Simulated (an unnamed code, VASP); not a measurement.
**AsP2 in VASP and in the unnamed code**

```
CELL_PARAMETERS angstrom
0.00000 3.65154 3.65154
3.65154 0.00000 3.65154
3.65154 3.65154 0.00000
ATOMIC_POSITIONS crystal
P 0.12500 0.12500 0.12500
P 0.62500 0.12500 0.12500
P 0.12500 0.12500 0.62500
P 0.12500 0.62500 0.12500
As 0.50000 0.50000 0.50000
As 0.75000 0.75000 0.75000
```

Alike in both runs: functional PBE; k mesh 10 × 10 × 10; occupations gaussian, width 0.1 eV; no spin polarisation.

The unnamed code relaxed the structure, and its values are those at the end. VASP's run is a single point on that final structure, the one shown.

|  | VASP | unnamed code |
| --- | --- | --- |
| version | VASP 6.6.1 | unnamed code |
| potentials or method | VASP PAW PBE potentials, release 64 (P, As) | scalar-relativistic, plane waves, PAW |
| plane-wave cutoff (eV) | 500 | 420 |
| valence electrons in the cell | 30 | 50 |

|  | VASP | unnamed code | unnamed code less VASP |
| --- | --- | --- | --- |
| gap on the k mesh at the Fermi level (eV) | none | none | - |
| pressure (GPa) | -0.2 | 0.0 | +0.11 |

A gap of «none» marks a metal or a gap that the smearing closes. VASP's potentials hold 30 valence electrons a cell and the unnamed code's 50, so a difference there can come from the potentials and not from the codes.

Time and hardware:

|  | VASP | unnamed code |
| --- | --- | --- |
| wall time | not given | 13 s |
| run on | 1 core | 1 thread |
| processor | Intel Xeon 6975P-C (Granite Rapids) | Intel Xeon 6975P-C (Granite Rapids) |
| launch command | `mpirun -np 1 vasp_std > vasp.out` | `dft run input.yaml --threads 1 --pin off --max-ram 2560MiB --backend cpu --events-out ev --progress --plain --runs-dir out` |

Each run was timed once on a host shared with other jobs, which can slow it. The unnamed code's time covers its whole relaxation, of 3 steps. The unnamed code was a development build.
